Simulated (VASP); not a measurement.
# Si (P1) in VASP: single point with PBE

Aim: the single point of Si with PBE.

All numbers are computed with VASP 6.6.1; they aren't measurements. Logs are shortened: lines on timing, memory, paths and dates and some standing lists are left out, and cuts for length are marked.

## (1) The cell of the first run

The typed cell holds 7 atoms: a = 5.470 Å, b = 5.470 Å, c = 5.470 Å, α = 90.00°, β = 90.00°, γ = 90.00°.

## (2) Single point, PBE

INCAR

```
PREC     = Accurate       # precision mode
ENCUT    = 500            # plane-wave cutoff, eV
EDIFF    = 1E-6           # SCF threshold, eV
ISMEAR   = -1             # smearing method
SIGMA    = 0.1            # smearing width, eV
LREAL    = F              # projectors in reciprocal space
LASPH    = T              # aspherical terms in the spheres
NELM     = 120            # most SCF steps
ALGO     = Normal         # electronic algorithm
ISIF     = 2              # what is computed and relaxed
LWAVE    = F              # write WAVECAR
LCHARG   = T              # write CHGCAR
GGA      = PE             # functional
LELF     = T              # ELF
LVHAR    = T            
NBANDS   = 23             # bands
GGA_COMPAT= F
```

KPOINTS

```
Automatic mesh
0
Gamma
  2 2 2
  0.5 0.5 0.5
```

POSCAR

```
Si
1.0
    5.4700000000      0.0000000000      0.0000000000
    0.0000000000      5.4700000000      0.0000000000
    0.0000000000      0.0000000000      5.4700000000
Si
7
Direct
    0.4758452428      0.5180607445      0.0109033290
    0.5009512990      0.0058888254      0.5006646968
    0.9982414207      0.5083063698      0.4936436060
    0.2509109466      0.2373093902      0.2527261430
    0.7536353692      0.7531775486      0.2401242149
    0.7563170797      0.2361214183      0.7573118990
    0.2570432801      0.7506300054      0.7521987115
```

Potentials or basis: VASP PAW PBE potentials, release 64 (Si).

Started as:

```
> cat potpaw_PBE.64/Si/POTCAR > POTCAR
> mpirun -np 1 vasp_std > vasp.out
```

OUTCAR:

```text
PREC = Accurate
   ENCUT = 500
   EDIFF = 1E-6
   ISMEAR = -1
   LREAL = F
   LASPH = T
   NELM = 120
   ISIF = 2
   GGA = PE

 ion  position               nearest neighbor table
   1  0.476  0.518  0.011-   7 2.25   5 2.35   4 2.37   6 2.58
   2  0.501  0.006  0.501-   4 2.30   6 2.35   7 2.37   5 2.42
   3  0.998  0.508  0.494-   5 2.35   7 2.40   4 2.42   6 2.46
   4  0.251  0.237  0.253-   2 2.30   1 2.37   3 2.42
   5  0.754  0.753  0.240-   3 2.35   1 2.35   2 2.42
   6  0.756  0.236  0.757-   2 2.35   3 2.46   1 2.58
   7  0.257  0.751  0.752-   1 2.25   2 2.37   3 2.40

  LATTYP: Found a simple cubic cell.
 ALAT       =     5.4700000000

  Lattice vectors:

 A1 = (   5.4700000000,   0.0000000000,   0.0000000000)
 A2 = (   0.0000000000,   5.4700000000,   0.0000000000)
 A3 = (   0.0000000000,   0.0000000000,   5.4700000000)

Analysis of symmetry for initial positions (statically):
=====================================================================
 Subroutine PRICEL returns:
 Original cell was already a primitive cell.

 Routine SETGRP: Setting up the symmetry group for a
 simple cubic supercell.

 Subroutine GETGRP returns: Found  1 space group operations
 (whereof  1 operations were pure point group operations)
 out of a pool of 48 trial point group operations.

The static configuration has the point symmetry C_1 .

Analysis of symmetry for dynamics (positions and initial velocities):
=====================================================================
 Subroutine PRICEL returns:
 Original cell was already a primitive cell.

 Routine SETGRP: Setting up the symmetry group for a
 simple cubic supercell.

 Subroutine GETGRP returns: Found  1 space group operations
 (whereof  1 operations were pure point group operations)
 out of a pool of 48 trial point group operations.

The dynamic configuration has the point symmetry C_1 .

 Subroutine INISYM returns: Found  1 space group operations
 (whereof  1 operations are pure point group operations),
 and found     1 'primitive' translations

----------------------------------------------------------------------------------------

                                     Primitive cell

  volume of cell :     163.6673

  direct lattice vectors                    reciprocal lattice vectors
     5.470000000  0.000000000  0.000000000     0.182815356  0.000000000  0.000000000
     0.000000000  5.470000000  0.000000000     0.000000000  0.182815356  0.000000000
     0.000000000  0.000000000  5.470000000     0.000000000  0.000000000  0.182815356

  length of vectors
     5.470000000  5.470000000  5.470000000     0.182815356  0.182815356  0.182815356

  position of ions in fractional coordinates (direct lattice)
     0.475845243  0.518060744  0.010903329
     0.500951299  0.005888825  0.500664697
     0.998241421  0.508306370  0.493643606
     0.250910947  0.237309390  0.252726143
     0.753635369  0.753177549  0.240124215
     0.756317080  0.236121418  0.757311899
     0.257043280  0.750630005  0.752198712

  ion indices of the primitive-cell ions
   primitive index   ion index
                 1           1
                 2           2
                 3           3
                 4           4
                 5           5
                 6           6
                 7           7

----------------------------------------------------------------------------------------

 KPOINTS: Automatic mesh

Automatic generation of k-mesh.
 Grid dimensions read from file:
 generate k-points for:    2    2    2

 Generating k-lattice:

  Cartesian coordinates                     Fractional coordinates (reciprocal lattice)
     0.091407678  0.000000000  0.000000000     0.500000000  0.000000000  0.000000000
     0.000000000  0.091407678  0.000000000     0.000000000  0.500000000  0.000000000
     0.000000000  0.000000000  0.091407678     0.000000000  0.000000000  0.500000000

  Length of vectors
     0.091407678  0.091407678  0.091407678

  Shift w.r.t. Gamma in fractional coordinates (k-lattice)
     0.500000000  0.500000000  0.500000000

 Subroutine IBZKPT returns following result:
 ===========================================

 Found      4 irreducible k-points:

 Following reciprocal coordinates:
            Coordinates               Weight
  0.250000  0.250000  0.250000      2.000000
 -0.250000  0.250000  0.250000      2.000000
 -0.250000 -0.250000  0.250000      2.000000
  0.250000 -0.250000  0.250000      2.000000
   k-points           NKPTS =      4   k-points in BZ     NKDIM =      4   number of bands    NBANDS=     23
   number of dos      NEDOS =    301   number of ions     NIONS =      7
   total plane-waves  NPLWV =  64000
   dimension x,y,z NGX =    40 NGY =   40 NGZ =   40
   dimension x,y,z NGXF=    80 NGYF=   80 NGZF=   80
   ions per type =               7
   NGX,Y,Z   is equivalent  to a cutoff of  12.16, 12.16, 12.16 a.u.
   NGXF,Y,Z  is equivalent  to a cutoff of  24.31, 24.31, 24.31 a.u.
 SYSTEM =  unknown system
   PREC   = accura    normal or accurate (medium, high low for compatibility)
   ISTART =      0    job   : 0-new  1-cont  2-samecut
   ICHARG =      2    charge: 1-file 2-atom 10-const
   ISPIN  =      1    spin polarized calculation?
   LNONCOLLINEAR =      F non collinear calculations
   LSORBIT =      F    spin-orbit coupling
   LASPH  =      T    aspherical Exc in radial PAW
   ENCUT  =  500.0 eV  36.75 Ry    6.06 a.u.   9.97  9.97  9.97*2*pi/ulx,y,z
   NELM   =    120;   NELMIN=  2; NELMDL= -5     # of ELM steps
   EDIFF  = 0.1E-05   stopping-criterion for ELM
   LREAL  =      F    real-space projection
   EDIFFG = 0.1E-04   stopping-criterion for IOM
   NSW    =      0    number of steps for IOM
   IBRION =     -1    ionic relax: 0-MD 1-quasi-New 2-CG
   NFREE  =      0    steps in history (QN), initial steepest desc. (CG)
   ISIF   =      2    stress and relaxation
   ISYM   =      2    0-nonsym 1-usesym 2-fastsym
   POTIM  = 0.5000    time-step for ionic-motion
   TEBEG  =    0.0;   TEEND  =   0.0 temperature during run
   PSTRESS=    0.0 pullay stress
   NELECT =      28.0000    total number of electrons
   NUPDOWN=      -1.0000    fix difference up-down
   EMIN   =  10.00;   EMAX   =-10.00  energy-range for DOS
   EFERMI =   0.00;   METHOD = LEGACY
   ISMEAR =    -1;   SIGMA  =   0.10  broadening in eV -4-tet -1-fermi 0-gaus
   EFERMI_NEDOS =   21; number of points for ismear=-14 and -15
   IALGO  =     38    algorithm
   IMIX   =      4    mixing-type and parameters
     AMIX     =   0.40;   BMIX     =  1.00
     AMIX_MAG =   1.60;   BMIX_MAG =  1.00
  volume/ion in A,a.u.               =      23.38       157.78
  Fermi-wavevector in a.u.,A,eV,Ry     =   0.908811  1.717404 11.237558  0.825937
  Thomas-Fermi vector in A             =   2.032781
   LORBIT       =      0    0 simple, 1 ext, 2 COOP (PROOUT), +10 PAW based schemes
   GGA     = PE    functional components
   LHFCALC =     F    Hartree Fock is set to
   AEXX    =    0.0000 exact exchange contribution
   IVDW    =     0    specifies the selected vdW correction
   LEPSILON=     F    determine dielectric tensor
   LRPA    =     F    only Hartree local field effects (RPA)
 non-spin polarized calculation
  energy-cutoff  :      500.00
  volume of cell :      163.67
 maximum number of plane-waves:      4146
   NGX = 19   NGY = 19   NGZ = 19

 number of electron      28.0000000 magnetization

 Free energy of the ion-electron system (eV)
  ---------------------------------------------------
  ext. energy  EPLUGINS =         0.00000000
  ---------------------------------------------------
  free energy    TOTEN  =       -34.93196564 eV

  energy without entropy =      -34.93124505  energy(sigma->0) =      -34.93160534

 E-fermi :   4.4323     XC(G=0):  -8.8787

 val. band max:        3.6593214778   @ k =  -0.2500   0.2500   0.2500
 cond. band min:       5.2878601342   @ k =  -0.2500  -0.2500   0.2500
 fundamental gap:      1.6285386564
 Fermi energy:         4.4323408417

 k-point     1 :       0.2500    0.2500    0.2500
  band No.  band energies     occupation
      1      -6.2597      2.00000
      2      -4.7006      2.00000
      3      -4.5270      2.00000
      4      -3.3673      2.00000
      5      -1.6944      2.00000
      6      -1.4071      2.00000
[... 15 lines left out ...]
     22       8.8367      0.00000
     23       9.5553      0.00000

 k-point     2 :      -0.2500    0.2500    0.2500
  band No.  band energies     occupation
      1      -6.2795      2.00000
      2      -4.6693      2.00000
      3      -4.4702      2.00000
      4      -3.3794      2.00000
      5      -1.7813      2.00000
      6      -1.5950      2.00000
[... 15 lines left out ...]
     22       8.6406      0.00000
     23       9.4666      0.00000

 k-point     3 :      -0.2500   -0.2500    0.2500
  band No.  band energies     occupation
      1      -6.2569      2.00000
      2      -4.7997      2.00000
      3      -4.4186      2.00000
      4      -3.3382      2.00000
      5      -1.7968      2.00000
      6      -1.3869      2.00000
[... 15 lines left out ...]
     22       8.7394      0.00000
     23       9.5005      0.00000

 k-point     4 :       0.2500   -0.2500    0.2500
  band No.  band energies     occupation
      1      -6.2241      2.00000
      2      -4.7824      2.00000
      3      -4.6325      2.00000
      4      -3.1668      2.00000
      5      -1.5180      2.00000
      6      -1.3286      2.00000
[... 15 lines left out ...]
     22       8.6668      0.00000
     23       9.5075      0.00000

------------------------ aborting loop because EDIFF is reached ----------------------------------------

  FORCE on cell =-STRESS in cart. coord.  units (eV):
  Direction    XX          YY          ZZ          XY          YZ          ZX
  --------------------------------------------------------------------------------------
  -------------------------------------------------------------------------------------
  Total       -3.7159368     -4.6190186     -3.8511523     -0.0668868     -0.9787877      1.9801321
  in kB      -36.3761664    -45.2166425    -37.6998217     -0.6547707     -9.5815799     19.3839720
  external PRESSURE =     -39.7642102 kB  Pullay stress =       0.0000000 kB

 VOLUME and BASIS-vectors are now :
 -----------------------------------------------------------------------------
  energy-cutoff  :      500.00
  volume of cell :      163.67
      direct lattice vectors                 reciprocal lattice vectors
     5.470000000  0.000000000  0.000000000     0.182815356  0.000000000  0.000000000
     0.000000000  5.470000000  0.000000000     0.000000000  0.182815356  0.000000000
     0.000000000  0.000000000  5.470000000     0.000000000  0.000000000  0.182815356

 POSITION                                       TOTAL-FORCE (eV/Angst)
 -----------------------------------------------------------------------------------
      2.60287      2.83379      0.05964         1.249473     -1.401749     -0.078896
      2.74020      0.03221      2.73864         0.456839     -0.693217      0.098025
      5.46038      2.78044      2.70023         0.167629     -0.663805      0.453345
      1.37248      1.29808      1.38241        -0.665120      0.777844     -0.211317
      4.12239      4.11988      1.31348        -0.246609      0.495775      0.198344
      4.13705      1.29158      4.14250        -0.135764      1.009514      0.401742
      1.40603      4.10595      4.11453        -0.826448      0.475638     -0.861243
 -----------------------------------------------------------------------------------
    total drift:                               -0.000003     -0.000016      0.000019

  FREE ENERGIE OF THE ION-ELECTRON SYSTEM (eV)
  ---------------------------------------------------
  free  energy   TOTEN  =       -34.9319656391 eV

  energy  without entropy=      -34.9312450484  energy(sigma->0) =      -34.93160534
```

Run time: 19 s. Hardware: 1 thread of Intel Xeon 8481C, shared host; peak memory 0.22 GiB.

What came out:

```yaml
Free_energy: -34.9320 eV
Pressure: -4.0 GPa
Largest_force: 1.879 eV/Å
Band_gap_on_the_k_mesh: 1.63 eV (least direct gap 1.65 eV)
```

Forces in eV/Å, atoms in the order of the input:
```
Si   1.249 -1.402 -0.079
Si   0.457 -0.693  0.098
Si   0.168 -0.664  0.453
Si  -0.665  0.778 -0.211
Si  -0.247  0.496  0.198
Si  -0.136  1.010  0.402
Si  -0.826  0.476 -0.861
```

Caveat: the k points lie up to 0.57 Å⁻¹ apart; a shifted mesh leaves out Γ, where band edges can lie; forces of over 1 eV/Å act on the atoms, so gaps and moduli don't describe the material at rest.
